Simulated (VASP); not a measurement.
The system is KTaO3.

```
K Ta O
1.0
     3.99488    0.00000    0.00000
     0.00000    3.99488    0.00000
     0.00000    0.00000    3.99488
K Ta O
1 1 3
Cartesian
  1.9974 1.9974 1.9974
  0.0000 0.0000 0.0000
  0.0000 1.9974 0.0000
  0.0000 0.0000 1.9974
  1.9974 0.0000 0.0000
```

* Program: VASP 6.6.1
* Task: relaxation of cell and atoms
* Functional: PBE
* Potentials or basis: VASP PAW PBE potentials, release 64 (K_sv, Ta_pv, O)
* Cutoff: 600 eV
* k mesh: 4 × 4 × 4
* Occupations: gaussian, width 0.1 eV
* Spin: no spin polarisation

At the start: pressure 4.9 GPa; volume 12.75 Å³/atom.

Question: Where does the relaxation end?

Answer: Over 3 steps the energy falls by 4.7 meV/atom and the volume is 13.07 Å³/atom (+2.5 %); space group Pm-3m (No. 221, to 0.1 Å) before and after.

Step by step:
```tsv
step	energy change (eV)	largest force (eV/Å)	pressure (GPa)	volume (Å³)
1	0.0000	0.0000	4.89	63.75
2	0.0129	0.0000	-5.47	67.41
3	-0.0236	0.0000	-0.04	65.35
```

Final structure:
```
K Ta O
1.0
     4.02791    0.00000    0.00000
     0.00000    4.02791    0.00000
     0.00000    0.00000    4.02791
K Ta O
1 1 3
Cartesian
  2.0140 2.0140 2.0140
  0.0000 0.0000 0.0000
  0.0000 2.0140 0.0000
  0.0000 0.0000 2.0140
  2.0140 0.0000 0.0000
```

Timing: the PBE cell relaxation behind this (5 atoms in its input) took 35 s on one MPI rank of Intel Xeon 8481C. The command was `mpirun -np 1 vasp_std > vasp.out`. The host was shared, so the time is rough.
